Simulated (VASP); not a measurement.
# CmSi (Fm-3m) in VASP: notebook, part 2 of 2

VASP 6.6.1.

**4. Single point, PBEsol, collinear spin (23.17 Å³/atom)**

This run uses another cell than the first one, of 23.17 Å³/atom.

File INCAR:

```
SYSTEM = CmSi
ALGO = Normal
EDIFF = 1E-6
ENCUT = 520
GGA = PS
ISIF = 2
ISMEAR = 0
ISPIN = 2
LASPH = .True.
LCHARG = .False.
LMAXMIX = 6
LORBIT = 11
LREAL = .False.
LWAVE = .False.
MAGMOM = 7.23 0
NBANDS = 22
NELM = 150
PREC = Accurate
SIGMA = 0.05
```

File KPOINTS:

```
k-points
0
Gamma
  10 10 10
  0 0 0
```

File POSCAR:

```
CmSi
1.0
    0.0000000000      2.8510003857      2.8510003857
    2.8510003857      0.0000000000      2.8510003857
    2.8510003857      2.8510003857      0.0000000000
Cm Si
1 1
Direct
    0.5000000000      0.5000000000      0.5000000000
    0.0000000000      0.0000000000      0.0000000000
```

Potentials or basis: VASP PAW PBE potentials, release 64 (Cm, Si).

Run with:

```sh
> cat potpaw_PBE.64/Cm/POTCAR potpaw_PBE.64/Si/POTCAR > POTCAR
> mpirun -np 1 vasp_std > vasp.out
```

OUTCAR:

```text
SYSTEM = CmSi
   EDIFF = 1E-6
   ENCUT = 520
   GGA = PS
   ISIF = 2
   ISMEAR = 0
   ISPIN = 2
   LASPH = .True.
   LORBIT = 11
   LREAL = .False.
   NELM = 150
   PREC = Accurate

 ion  position               nearest neighbor table
   1  0.500  0.500  0.500-   2 2.85   2 2.85   2 2.85   2 2.85   2 2.85   2 2.85
   2  0.000  0.000  0.000-   1 2.85   1 2.85   1 2.85   1 2.85   1 2.85   1 2.85

  LATTYP: Found a face centered cubic cell.
 ALAT       =     5.7020007714

  Lattice vectors:

[... 1416 lines left out ...]
  external PRESSURE =      22.8140561 kB  Pullay stress =       0.0000000 kB

 VOLUME and BASIS-vectors are now :
 -----------------------------------------------------------------------------
  energy-cutoff  :      520.00
  volume of cell :       46.35
      direct lattice vectors                 reciprocal lattice vectors
     0.000000000  2.851000386  2.851000386    -0.175377037  0.175377037  0.175377037
     2.851000386  0.000000000  2.851000386     0.175377037 -0.175377037  0.175377037
     2.851000386  2.851000386  0.000000000     0.175377037  0.175377037 -0.175377037

 POSITION                                       TOTAL-FORCE (eV/Angst)
 -----------------------------------------------------------------------------------
      2.85100      2.85100      2.85100        -0.000000      0.000000      0.000000
      0.00000      0.00000      0.00000         0.000000     -0.000000     -0.000000
 -----------------------------------------------------------------------------------
    total drift:                                0.000000     -0.000000      0.000000

  FREE ENERGIE OF THE ION-ELECTRON SYSTEM (eV)
  ---------------------------------------------------
  free  energy   TOTEN  =       -24.4265802618 eV

  energy  without entropy=      -24.4236501806  energy(sigma->0) =      -24.42511522

 total charge

# of ion       s       p       d       f       tot
--------------------------------------------------
    1        2.182   6.221   0.943   6.881  16.228
    2        0.823   0.888   0.000   0.000   1.711
--------------------------------------------------
tot          3.005   7.109   0.943   6.881  17.938

 magnetization (x)

# of ion       s       p       d       f       tot
--------------------------------------------------
    1        0.015  -0.095   0.139   6.580   6.640
    2       -0.019  -0.056   0.000   0.000  -0.075
--------------------------------------------------
tot         -0.003  -0.151   0.139   6.580   6.565
```

OSZICAR:

```text
N       E                     dE             d eps       ncg     rms          rms(c)
DAV:   1     0.146756093053E+03    0.14676E+03   -0.95982E+03  4280   0.122E+03
[... 16 lines left out ...]
DAV:  18    -0.244300580304E+02    0.26558E-02   -0.13636E-03  5564   0.451E-01    0.458E-01
DAV:  19    -0.244270233407E+02    0.30347E-02   -0.44445E-03  5640   0.795E-01    0.192E-01
DAV:  20    -0.244267365228E+02    0.28682E-03   -0.76987E-04  6666   0.219E-01    0.103E-01
DAV:  21    -0.244266048167E+02    0.13171E-03   -0.16111E-04  5930   0.151E-01    0.116E-01
DAV:  22    -0.244265769599E+02    0.27857E-04   -0.12334E-04  6240   0.123E-01    0.406E-02
DAV:  23    -0.244265805797E+02   -0.36198E-05   -0.17597E-05  5522   0.363E-02    0.135E-02
DAV:  24    -0.244265802618E+02    0.31791E-06   -0.47646E-07  3136   0.903E-03
   1 F= -.24426580E+02 E0= -.24425115E+02  d E =-.293008E-02  mag=     6.8251
```

stdout:

```text
POSCAR found type information on POSCAR CmSi
 POSCAR found :  2 types and       2 ions
 scaLAPACK will be used
 -----------------------------------------------------------------------------
|                                                                             |
|                                                                             |
|     You enforced a specific xc type in the INCAR file but a different       |
|     I HOPE YOU KNOW WHAT YOU ARE DOING!                                     |
|                                                                             |
 -----------------------------------------------------------------------------

 LDA part: xc-table for (Slater+PW92), standard interpolation
 POSCAR, INCAR and KPOINTS ok, starting setup
 FFT: planning ... GRIDC
 FFT: planning ... GRID_SOFT
 FFT: planning ... GRID
 WAVECAR not read
 entering main loop
```

It took 97 s on 1 thread of Intel Xeon 6975P-C (Granite Rapids), shared host; peak memory 0.26 GiB.

What came out:

```yaml
Free_energy: -24.4266 eV
Pressure: 2.3 GPa
Net_moment: 6.83 μB per cell
Site_moments: Cm +6.64; Si -0.07 μB
Valence_electrons_inside_the_program's_atomic_spheres: Cm 16.23; Si 1.71
```

Levels at points of the mesh, in eV from the Fermi level:
Spin up:
```
           k point  band 12  band 13  band 14  band 15  band 16  band 17
(0.00, 0.00, 0.00)    -1.72     1.43     1.43     1.43     2.43     2.43
(0.50, 0.00, 0.00)    -1.71    -1.66    -1.12    -1.12     4.94     4.94
(0.50, 0.50, 0.00)    -1.76    -0.74    -0.71     2.05     2.05     3.88
```
Spin down:
| k point | band 6 | band 7 | band 8 | band 9 | band 10 | band 11 |
| --- | --- | --- | --- | --- | --- | --- |
| (0.00, 0.00, 0.00) | 0.49 | 0.49 | 0.49 | 1.50 | 2.07 | 2.07 |
| (0.50, 0.00, 0.00) | -3.56 | -0.71 | -0.71 | 1.37 | 1.58 | 1.58 |
| (0.50, 0.50, 0.00) | -0.28 | -0.09 | 0.49 | 0.49 | 1.73 | 1.78 |

Caveat: the magnetic or orbital state may not be the lowest; the PAW data sets were made with another functional, which shifts forces and pressure a little; spin-orbit coupling is left out, which moves the levels of the heavy elements.

**5. The runs side by side**

```tsv
cell	k mesh	gap on the mesh (eV)	pressure (GPa)	moment (μB)
a = 4.274 Å, angles 60.0°, 2 atoms	6 × 6 × 6	none	-7.4	7.01
a = 4.093 Å, angles 60.0°, 2 atoms	10 × 10 × 10	none	-0.9	6.84
a = 4.032 Å, angles 60.0°, 2 atoms	10 × 10 × 10	none	2.3	6.83
```

Alike in all rows: task single point; level PBEsol; potentials or basis VASP PAW PBE potentials, release 64 (Cm, Si); spin collinear; cutoff (eV) 520; smearing gaussian 0.05 eV.

Caveats: the magnetic or orbital state may not be the lowest; the PAW data sets were made with another functional, which shifts forces and pressure a little; spin-orbit coupling is left out, which moves the levels of the heavy elements; the cell stands under tension (at least some runs).

Total energies depend on the potentials used, so only differences within one code and one set of settings carry meaning.
